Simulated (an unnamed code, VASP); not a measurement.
**One calculation of TaN, two programs**

```
CELL_PARAMETERS angstrom
2.92396 0.00000 0.00000
-1.46198 2.53223 0.00000
0.00000 0.00000 2.87078
ATOMIC_POSITIONS crystal
Ta 0.00000 0.00000 0.50000
N 0.66667 0.33333 0.00000
```

Alike in both runs: functional PBEsol; k mesh 14 × 14 × 12; occupations fermi-dirac, width 0.05 eV; no spin polarisation.

The unnamed code relaxed the structure, and its values are those at the end. VASP's run is a single point on that final structure, the one shown.

```csv
,VASP,unnamed code
version,VASP 6.6.1,unnamed code
potentials or method,"VASP PAW PBE potentials, release 64 (Ta_pv, N)","PAW with the unnamed code's default frozen-core files, scalar-relativistic"
plane-wave cutoff (eV),600,420
valence electrons in the cell,16,18
```

The unnamed code gave:

| Property | Result |
| --- | --- |
| pressure (GPa) | 0.0 |

Task: What did VASP give for the same quantities?

Result: Pressure (GPa): 0.7.

VASP's potentials were made for PBE, not for PBEsol. The functional is the same, so the differences come from potentials, cutoffs and numerics. VASP's potentials hold 16 valence electrons a cell and the unnamed code's 18, so a difference there can come from the potentials and not from the codes.

Spin-orbit coupling is off throughout.

Run times:

- unnamed code: 19 s of wall time on 1 thread of an Intel Xeon Platinum 8488C (Sapphire Rapids), started by `dft run input.yaml --threads 1 --pin off --max-ram 3072MiB --backend cpu --events-out ev --progress --plain --runs-dir out`.

Each time is that of a single run on a host shared with other jobs, which can slow it. The unnamed code's time covers its whole relaxation, of 7 steps. The unnamed code was a development build. These times show the scale of the cost.
